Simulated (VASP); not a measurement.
# SrCl2 (Fm-3m) in VASP: a series of runs, part 2 of 3

VASP 6.6.1.

## Step 3: Single point, PBE

File INCAR:

```
SYSTEM = SrCl2
ALGO = Normal
EDIFF = 1E-6
ENCUT = 500
GGA = PE
GGA_COMPAT = .False.
ISIF = 2
ISMEAR = 0
ISYM = 0
LASPH = .True.
LCHARG = .False.
LREAL = .False.
LWAVE = .False.
NBANDS = 19
NELM = 120
PREC = Accurate
SIGMA = 0.01
```

File KPOINTS:

```
k-points
0
Gamma
  2 5 2
  0 0 0
```

File POSCAR:

```
SrCl2
1.0
    0.0000000000      3.4855000000      3.4855000000
    3.4855000000      0.0000000000      3.4855000000
    3.4855000000      3.4855000000      0.0000000000
Sr Cl
1 2
Direct
    0.0000000000      0.0000000000      0.0000000000
    0.2500000000      0.2500000000      0.2500000000
    0.7500000000      0.7500000000      0.7500000000
```

Potentials or basis: VASP PAW PBE potentials, release 64 (Sr_sv, Cl).

Started as:

```bash
$ cat potpaw_PBE.64/Sr_sv/POTCAR potpaw_PBE.64/Cl/POTCAR > POTCAR
$ mpirun -np 1 vasp_std > vasp.out
```

OUTCAR:

```text
SYSTEM = SrCl2
   EDIFF = 1E-6
   ENCUT = 500
   GGA = PE
   ISIF = 2
   ISMEAR = 0
   ISYM = 0
   LASPH = .True.
   LREAL = .False.
   NELM = 120
   PREC = Accurate

 ion  position               nearest neighbor table
   1  0.000  0.000  0.000-   3 3.02   3 3.02   3 3.02   2 3.02   3 3.02   2 3.02   2 3.02   2 3.02

   2  0.250  0.250  0.250-   1 3.02   1 3.02   1 3.02   1 3.02
   3  0.750  0.750  0.750-   1 3.02   1 3.02   1 3.02   1 3.02

IMPORTANT INFORMATION: All symmetrisations will be switched off!
NOSYMM: (Re-)initialisation of all symmetry stuff for point group C_1.

----------------------------------------------------------------------------------------

                                     Primitive cell

  volume of cell :      84.6887

  direct lattice vectors                    reciprocal lattice vectors
     0.000000000  3.485500000  3.485500000    -0.143451442  0.143451442  0.143451442
     3.485500000  0.000000000  3.485500000     0.143451442 -0.143451442  0.143451442
     3.485500000  3.485500000  0.000000000     0.143451442  0.143451442 -0.143451442

  length of vectors
     4.929241372  4.929241372  4.929241372     0.248465185  0.248465185  0.248465185

  position of ions in fractional coordinates (direct lattice)
     0.000000000  0.000000000  0.000000000
     0.250000000  0.250000000  0.250000000
     0.750000000  0.750000000  0.750000000

  ion indices of the primitive-cell ions
   primitive index   ion index
                 1           1
                 2           2
                 3           3

----------------------------------------------------------------------------------------

 KPOINTS: k-points

Automatic generation of k-mesh.
 Grid dimensions read from file:
 generate k-points for:    2    5    2

 Generating k-lattice:

[... 86 lines left out ...]
   EFERMI_NEDOS =   21; number of points for ismear=-14 and -15
   IALGO  =     38    algorithm
   IMIX   =      4    mixing-type and parameters
     AMIX     =   0.40;   BMIX     =  1.00
     AMIX_MAG =   1.60;   BMIX_MAG =  1.00
  volume/ion in A,a.u.               =      28.23       190.50
  Fermi-wavevector in a.u.,A,eV,Ry     =   1.075318  2.032056 15.732530  1.156308
  Thomas-Fermi vector in A             =   2.211171
   LORBIT       =      0    0 simple, 1 ext, 2 COOP (PROOUT), +10 PAW based schemes
   GGA     = PE    functional components
   LHFCALC =     F    Hartree Fock is set to
   AEXX    =    0.0000 exact exchange contribution
   IVDW    =     0    specifies the selected vdW correction
   LEPSILON=     F    determine dielectric tensor
   LRPA    =     F    only Hartree local field effects (RPA)
 non-spin polarized calculation
 Gauss-broadening in eV      SIGMA  =   0.01
  energy-cutoff  :      500.00
  volume of cell :       84.69
 maximum number of plane-waves:      2164
 NGX is ok and might be reduce to    36

 number of electron      24.0000003 magnetization

 Free energy of the ion-electron system (eV)
  ---------------------------------------------------
  ext. energy  EPLUGINS =         0.00000000
  ---------------------------------------------------
  free energy    TOTEN  =       -12.76680869 eV

  energy without entropy =      -12.76680869  energy(sigma->0) =      -12.76680869

 E-fermi :   0.2391     XC(G=0):  -8.2926

 val. band max:        0.1736853332   @ k =   0.5000   0.0000   0.5000
 cond. band min:       5.5178157303   @ k =   0.0000   0.0000   0.0000
 fundamental gap:      5.3441303971
 Fermi energy:         0.2391356547

 k-point     1 :       0.0000    0.0000    0.0000
  band No.  band energies     occupation
      1     -32.7149      2.00000
      2     -14.7074      2.00000
      3     -14.7074      2.00000
      4     -14.7073      2.00000
      5     -13.1393      2.00000
      6     -12.2839      2.00000
[... 241 lines left out ...]
      6     -12.3732      2.00000
[... 11 lines left out ...]
     18       8.9267      0.00000
     19       8.9982      0.00000

------------------------ aborting loop because EDIFF is reached ----------------------------------------

  FORCE on cell =-STRESS in cart. coord.  units (eV):
  Direction    XX          YY          ZZ          XY          YZ          ZX
  --------------------------------------------------------------------------------------
  -------------------------------------------------------------------------------------
  Total        0.6482301      0.6482072      0.6482315      0.0299252      0.0299197     -0.0299935
  in kB       12.2635025     12.2630685     12.2635296      0.5661387      0.5660346     -0.5674293
  external PRESSURE =      12.2633669 kB  Pullay stress =       0.0000000 kB

 VOLUME and BASIS-vectors are now :
 -----------------------------------------------------------------------------
  energy-cutoff  :      500.00
  volume of cell :       84.69
      direct lattice vectors                 reciprocal lattice vectors
     0.000000000  3.485500000  3.485500000    -0.143451442  0.143451442  0.143451442
     3.485500000  0.000000000  3.485500000     0.143451442 -0.143451442  0.143451442
     3.485500000  3.485500000  0.000000000     0.143451442  0.143451442 -0.143451442

 POSITION                                       TOTAL-FORCE (eV/Angst)
 -----------------------------------------------------------------------------------
      0.00000      0.00000      0.00000         0.000000     -0.000000     -0.000001
      1.74275      1.74275      1.74275         0.007801     -0.007801      0.007804
      5.22825      5.22825      5.22825        -0.007801      0.007801     -0.007803
 -----------------------------------------------------------------------------------
    total drift:                               -0.000000     -0.000003      0.000003

  FREE ENERGIE OF THE ION-ELECTRON SYSTEM (eV)
  ---------------------------------------------------
  free  energy   TOTEN  =       -12.7668086909 eV

  energy  without entropy=      -12.7668086909  energy(sigma->0) =      -12.76680869
```

stdout:

```text
POSCAR found type information on POSCAR SrCl
 POSCAR found :  2 types and       3 ions
 scaLAPACK will be used
 LDA part: xc-table for (Slater+PW92), standard interpolation
 -----------------------------------------------------------------------------
|                                                                             |
|           W    W    AA    RRRRR   N    N  II  N    N   GGGG   !!!           |
|           W    W   A  A   R    R  NN   N  II  NN   N  G    G  !!!           |
|           W    W  A    A  R    R  N N  N  II  N N  N  G       !!!           |
|           W WW W  AAAAAA  RRRRR   N  N N  II  N  N N  G  GGG   !            |
|           WW  WW  A    A  R   R   N   NN  II  N   NN  G    G                |
|           W    W  A    A  R    R  N    N  II  N    N   GGGG   !!!           |
|                                                                             |
|     Your reciprocal lattice and k-lattice belong to different lattice       |
|     classes:                                                                |
|                                                                             |
|        The reciprocal lattice is body-centered cubic,                       |
|        whereas your k-lattice is base-centered monoclinic.                  |
|                                                                             |
|     Results are often still useful ...                                      |
|                                                                             |
 -----------------------------------------------------------------------------

 POSCAR, INCAR and KPOINTS ok, starting setup
 FFT: planning ... GRIDC
 FFT: planning ... GRID_SOFT
 FFT: planning ... GRID
 WAVECAR not read
 entering main loop
```

Wall time 32 s (1 thread of Intel Xeon 8259CL, shared host); peak memory 0.21 GiB.

What came out:

| Property | Result |
| --- | --- |
| Free energy | -12.7668 eV |
| Pressure | 1.2 GPa |
| Band gap on the k mesh | 5.34 eV (least direct gap 5.50 eV) |

Caveat: the k points lie up to 0.74 Å⁻¹ apart.

## Step 4: Single point, PBE

This run uses another cell than the first one, of 26.99 Å³/atom.

File INCAR:

```
PREC     = Accurate       # precision mode
ENCUT    = 500            # plane-wave cutoff, eV
EDIFF    = 1E-6           # SCF threshold, eV
ISMEAR   = 0              # smearing method
SIGMA    = 0.054          # smearing width, eV
LREAL    = F              # projectors in reciprocal space
LASPH    = T              # aspherical terms in the spheres
NELM     = 120            # most SCF steps
ALGO     = Normal         # electronic algorithm
ISIF     = 2              # what is computed and relaxed
LWAVE    = F              # write WAVECAR
LCHARG   = F              # write CHGCAR
GGA      = PE             # functional
NBANDS   = 19             # bands
ISYM     = 0            
GGA_COMPAT= F
```

File KPOINTS:

```
regular mesh
0
Gamma
  4 4 2
```

File POSCAR:

```
SrCl2
1.0
    0.0000000000      3.4336106803      3.4336106803
    3.4336106803      0.0000000000      3.4336106803
    3.4336106803      3.4336106803      0.0000000000
Sr Cl
1 2
Direct
    0.0000000000      0.0000000000      0.0000000000
    0.2500000000      0.2500000000      0.2500000000
    0.7500000000      0.7500000000      0.7500000000
```

Potentials or basis: VASP PAW PBE potentials, release 64 (Sr_sv, Cl).

Started as:

```bash
$ cat potpaw_PBE.64/Sr_sv/POTCAR potpaw_PBE.64/Cl/POTCAR > POTCAR
$ mpirun -np 1 vasp_std > vasp.out
```

OUTCAR:

```text
PREC = Accurate
   ENCUT = 500
   EDIFF = 1E-6
   ISMEAR = 0
   LREAL = F
   LASPH = T
   NELM = 120
   ISIF = 2
   GGA = PE
   ISYM = 0

 ion  position               nearest neighbor table
   1  0.000  0.000  0.000-   2 2.97   3 2.97   3 2.97   3 2.97   3 2.97   2 2.97   2 2.97   2 2.97

   2  0.250  0.250  0.250-   1 2.97   1 2.97   1 2.97   1 2.97
   3  0.750  0.750  0.750-   1 2.97   1 2.97   1 2.97   1 2.97

IMPORTANT INFORMATION: All symmetrisations will be switched off!
NOSYMM: (Re-)initialisation of all symmetry stuff for point group C_1.

----------------------------------------------------------------------------------------

                                     Primitive cell

  volume of cell :      80.9624

  direct lattice vectors                    reciprocal lattice vectors
     0.000000000  3.433610680  3.433610680    -0.145619305  0.145619305  0.145619305
     3.433610680  0.000000000  3.433610680     0.145619305 -0.145619305  0.145619305
     3.433610680  3.433610680  0.000000000     0.145619305  0.145619305 -0.145619305

[... 146 lines left out ...]
  free energy    TOTEN  =       -12.72514141 eV

  energy without entropy =      -12.72514141  energy(sigma->0) =      -12.72514141

 E-fermi :   0.7181     XC(G=0):  -8.4889

 val. band max:        0.4757032689   @ k =   0.0000   0.5000   0.5000
 cond. band min:       5.9533137320   @ k =   0.0000   0.5000   0.5000
 fundamental gap:      5.4776104631
 Fermi energy:         0.7180556815

 k-point     1 :       0.0000    0.0000    0.0000
  band No.  band energies     occupation
      1     -32.2637      2.00000
      2     -14.2774      2.00000
      3     -14.2770      2.00000
      4     -14.2769      2.00000
      5     -12.9829      2.00000
      6     -12.0316      2.00000
[... 417 lines left out ...]
      6     -12.0485      2.00000
[... 11 lines left out ...]
     18       9.3104      0.00000
     19       9.6018      0.00000

------------------------ aborting loop because EDIFF is reached ----------------------------------------

  FORCE on cell =-STRESS in cart. coord.  units (eV):
  Direction    XX          YY          ZZ          XY          YZ          ZX
  --------------------------------------------------------------------------------------
  -------------------------------------------------------------------------------------
  Total        1.5698401      1.5698435      1.5967525      0.0346124      0.0000050     -0.0000079
  in kB       31.0658218     31.0658900     31.5983952      0.6849503      0.0000999     -0.0001569
  external PRESSURE =      31.2433690 kB  Pullay stress =       0.0000000 kB

 VOLUME and BASIS-vectors are now :
 -----------------------------------------------------------------------------
  energy-cutoff  :      500.00
  volume of cell :       80.96
      direct lattice vectors                 reciprocal lattice vectors
     0.000000000  3.433610680  3.433610680    -0.145619305  0.145619305  0.145619305
     3.433610680  0.000000000  3.433610680     0.145619305 -0.145619305  0.145619305
     3.433610680  3.433610680  0.000000000     0.145619305  0.145619305 -0.145619305

 POSITION                                       TOTAL-FORCE (eV/Angst)
 -----------------------------------------------------------------------------------
      0.00000      0.00000      0.00000        -0.000001     -0.000003      0.000000
      1.71681      1.71681      1.71681        -0.000005      0.000006      0.009142
      5.15042      5.15042      5.15042         0.000007     -0.000003     -0.009142
 -----------------------------------------------------------------------------------
    total drift:                                0.000013      0.000003      0.000004

  FREE ENERGIE OF THE ION-ELECTRON SYSTEM (eV)
  ---------------------------------------------------
  free  energy   TOTEN  =       -12.7251414092 eV

  energy  without entropy=      -12.7251414092  energy(sigma->0) =      -12.72514141
```

Run time: 45 s. Hardware: 1 thread of Intel Xeon 8259CL, shared host; peak memory 0.21 GiB.

Results:

| Property | Result |
| --- | --- |
| Free energy | -12.7251 eV |
| Pressure | 3.1 GPa |
| Band gap on the k mesh | 5.48 eV |

Caveat: the k points lie up to 0.65 Å⁻¹ apart. A k mesh can miss the band edges.

## Step 5: Single point, PBE, collinear spin

File INCAR:

```
ALGO = Normal
EDIFF = 1E-6
ENCUT = 500
GGA = PE
GGA_COMPAT = False
ISIF = 2
ISMEAR = -1
ISPIN = 2
LASPH = True
LCHARG = True
LELF = True
LORBIT = 11
LREAL = False
LVHAR = True
LWAVE = False
MAGMOM = 0 0 4
NBANDS = 23
NELM = 200
PREC = Accurate
SIGMA = 0.025851999786435532
```

File KPOINTS:

```
k-points
0
Gamma
  4 4 4
```

File POSCAR:

```
SrCl2
1.0
    0.0000000000      3.4855000000      3.4855000000
    3.4855000000      0.0000000000      3.4855000000
    3.4855000000      3.4855000000      0.0000000000
Sr Cl
1 2
Direct
    0.0000000000      0.0000000000      0.0000000000
    0.2500000000      0.2500000000      0.2500000000
    0.7500000000      0.7500000000      0.7500000000
```

Potentials or basis: VASP PAW PBE potentials, release 64 (Sr_sv, Cl).

Started as:

```bash
$ cat potpaw_PBE.64/Sr_sv/POTCAR potpaw_PBE.64/Cl/POTCAR > POTCAR
$ mpirun -np 1 vasp_std > vasp.out
```

OUTCAR:

```text
EDIFF = 1E-6
   ENCUT = 500
   GGA = PE
   ISIF = 2
   ISMEAR = -1
   ISPIN = 2
   LASPH = True
   LORBIT = 11
   LREAL = False
   NELM = 200
   PREC = Accurate

 ion  position               nearest neighbor table
   1  0.000  0.000  0.000-   3 3.02   3 3.02   3 3.02   2 3.02   3 3.02   2 3.02   2 3.02   2 3.02

   2  0.250  0.250  0.250-   1 3.02   1 3.02   1 3.02   1 3.02
   3  0.750  0.750  0.750-   1 3.02   1 3.02   1 3.02   1 3.02

  LATTYP: Found a face centered cubic cell.
 ALAT       =     6.9710000000

  Lattice vectors:

 A1 = (   0.0000000000,   3.4855000000,   3.4855000000)
 A2 = (   3.4855000000,   0.0000000000,   3.4855000000)
 A3 = (   3.4855000000,   3.4855000000,   0.0000000000)

Analysis of symmetry for initial positions (statically):
=====================================================================
 Subroutine PRICEL returns:
 Original cell was already a primitive cell.

 Routine SETGRP: Setting up the symmetry group for a
 face centered cubic supercell.

 Subroutine GETGRP returns: Found 48 space group operations
 (whereof 48 operations were pure point group operations)
 out of a pool of 48 trial point group operations.

The static configuration has the point symmetry O_h .

Analysis of symmetry for dynamics (positions and initial velocities):
=====================================================================
 Subroutine PRICEL returns:
 Original cell was already a primitive cell.

 Routine SETGRP: Setting up the symmetry group for a
 face centered cubic supercell.

 Subroutine GETGRP returns: Found 48 space group operations
 (whereof 48 operations were pure point group operations)
 out of a pool of 48 trial point group operations.

The dynamic configuration has the point symmetry O_h .

Analysis of structural, dynamic, and magnetic symmetry:
=====================================================================
 Subroutine PRICEL returns:
 Original cell was already a primitive cell.

[... 137 lines left out ...]
  free energy    TOTEN  =       -12.78046228 eV

  energy without entropy =      -12.78046228  energy(sigma->0) =      -12.78046228

 E-fermi :   0.7419     XC(G=0):  -8.2935

 val. band max:        0.1688531575   @ k =   0.5000   0.5000   0.0000
 cond. band min:       5.5162220990   @ k =   0.0000   0.0000   0.0000
 fundamental gap:      5.3473689415
 Fermi energy:         0.7419399932

 spin component 1

 k-point     1 :       0.0000    0.0000    0.0000
  band No.  band energies     occupation
      1     -32.7099      1.00000
      2     -14.7026      1.00000
      3     -14.7026      1.00000
      4     -14.7026      1.00000
      5     -13.1444      1.00000
      6     -12.2894      1.00000
[... 197 lines left out ...]
     22      12.0023      0.00000
     23      12.0023      0.00000
 Fermi energy:         0.7419399932

 spin component 2

 k-point     1 :       0.0000    0.0000    0.0000
  band No.  band energies     occupation
      1     -32.7100      1.00000
      2     -14.7026      1.00000
      3     -14.7026      1.00000
      4     -14.7026      1.00000
      5     -13.1444      1.00000
      6     -12.2894      1.00000
[... 197 lines left out ...]
     22      12.0023      0.00000
     23      12.0023      0.00000

------------------------ aborting loop because EDIFF is reached ----------------------------------------

  FORCE on cell =-STRESS in cart. coord.  units (eV):
  Direction    XX          YY          ZZ          XY          YZ          ZX
  --------------------------------------------------------------------------------------
  -------------------------------------------------------------------------------------
  Total        0.6105658      0.6105658      0.6105658     -0.0000000     -0.0000000     -0.0000000
  in kB       11.5509528     11.5509528     11.5509528     -0.0000000     -0.0000000     -0.0000000
  external PRESSURE =      11.5509528 kB  Pullay stress =       0.0000000 kB

 VOLUME and BASIS-vectors are now :
 -----------------------------------------------------------------------------
  energy-cutoff  :      500.00
  volume of cell :       84.69
      direct lattice vectors                 reciprocal lattice vectors
     0.000000000  3.485500000  3.485500000    -0.143451442  0.143451442  0.143451442
     3.485500000  0.000000000  3.485500000     0.143451442 -0.143451442  0.143451442
     3.485500000  3.485500000  0.000000000     0.143451442  0.143451442 -0.143451442

 POSITION                                       TOTAL-FORCE (eV/Angst)
 -----------------------------------------------------------------------------------
      0.00000      0.00000      0.00000        -0.000000     -0.000000     -0.000000
      1.74275      1.74275      1.74275         0.000000      0.000000      0.000000
      5.22825      5.22825      5.22825        -0.000000      0.000000      0.000000
 -----------------------------------------------------------------------------------
    total drift:                                0.000000      0.000000      0.000000

  FREE ENERGIE OF THE ION-ELECTRON SYSTEM (eV)
  ---------------------------------------------------
  free  energy   TOTEN  =       -12.7804622763 eV

  energy  without entropy=      -12.7804622763  energy(sigma->0) =      -12.78046228

 total charge

# of ion       s       p       d       tot
------------------------------------------
    1        1.997   5.775   0.153   7.925
    2        1.592   3.586   0.000   5.179
    3        1.592   3.586   0.000   5.179
--------------------------------------------------
tot          5.181  12.948   0.153  18.282

 magnetization (x)

# of ion       s       p       d       tot
------------------------------------------
    1       -0.000   0.000   0.000  -0.000
    2       -0.000  -0.000   0.000  -0.000
    3        0.000   0.000   0.000   0.000
--------------------------------------------------
tot         -0.000   0.000   0.000  -0.000
```

stdout:

```text
POSCAR found type information on POSCAR SrCl
 POSCAR found :  2 types and       3 ions
 scaLAPACK will be used
 LDA part: xc-table for (Slater+PW92), standard interpolation
 POSCAR, INCAR and KPOINTS ok, starting setup
 FFT: planning ... GRIDC
 FFT: planning ... GRID_SOFT
 FFT: planning ... GRID
 WAVECAR not read
 entering main loop
```

It took 83 s on 1 thread of Intel Xeon 8259CL, shared host; peak memory 0.24 GiB.

Results:

* Free energy: -12.7805 eV
* Pressure: 1.2 GPa
* Band gap on the k mesh: 5.35 eV (least direct gap 5.50 eV)
* Net moment: 0.00 μB per cell
* Valence electrons inside the program's atomic spheres: Sr 7.92; Cl 5.18

A k mesh can miss the band edges. As with any semilocal functional, this PBE gap is likely too small.

[end of part 2 of 3]
